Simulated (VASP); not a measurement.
Wanted: the native input for a VASP 6.6.1 run.

| Quantity | Value |
| --- | --- |
| Task | single point |
| Functional | PBE |
| Potentials or basis | VASP PAW PBE potentials, release 64 (Ir, O) |
| Cutoff | 520 eV |
| k mesh | 10 × 7 × 1 |
| Occupations | gaussian, width 0.1 eV |
| Spin | no spin polarisation |
| Dipole correction | yes |
| Further INCAR settings | ALGO = Normal; EDIFF = 1e-07; NBANDS = 29 |

The structure of Ir4O lies in POSCAR:

```
Ir4O
1.0
    2.7367600872      0.0000000000      0.0000000000
    0.0000000000      3.8703632323      0.0000000000
    0.0000000000      0.0000000000     19.4599433740
Ir O
4 1
Direct
    0.5000000000      0.5000000000      0.2055504440
    0.0000000000      0.0000000000      0.2758682253
    0.5000000000      0.5000000000      0.3454282602
    0.0000000000      0.0000000000      0.4090424736
    0.1666666667      0.2500000000      0.4820659565
```

One way to write it, as run:

INCAR

```
ALGO = Normal
DIPOL = 0.5 0.5 0.344
EDIFF = 1E-7
ENCUT = 520
GGA = PE
IDIPOL = 3
ISIF = 2
ISMEAR = 0
LASPH = T
LCHARG = F
LDIPOL = T
LREAL = F
LWAVE = F
NBANDS = 29
NELM = 100
PREC = Accurate
SIGMA = 0.1
```

KPOINTS

```
k-points
0
Gamma
  10 7 1
```

Potentials or basis: VASP PAW PBE potentials, release 64 (Ir, O).

The run is started by

```bash
$ cat potpaw_PBE.64/Ir/POTCAR potpaw_PBE.64/O/POTCAR > POTCAR
$ mpirun -np 1 vasp_std > vasp.out
```

Results of the run:

The largest force is 1.617 eV/Å and the band gap on the k mesh is zero (bands 21 and 22 overlap by 0.94 eV).

Caveat: spin-orbit coupling is left out, which moves the levels of the heavy elements.

It took 3.7 min on 1 thread of AMD EPYC 9R45 96-Core Processor (Zen 5), on a shared host, peak memory 0.36 GiB.
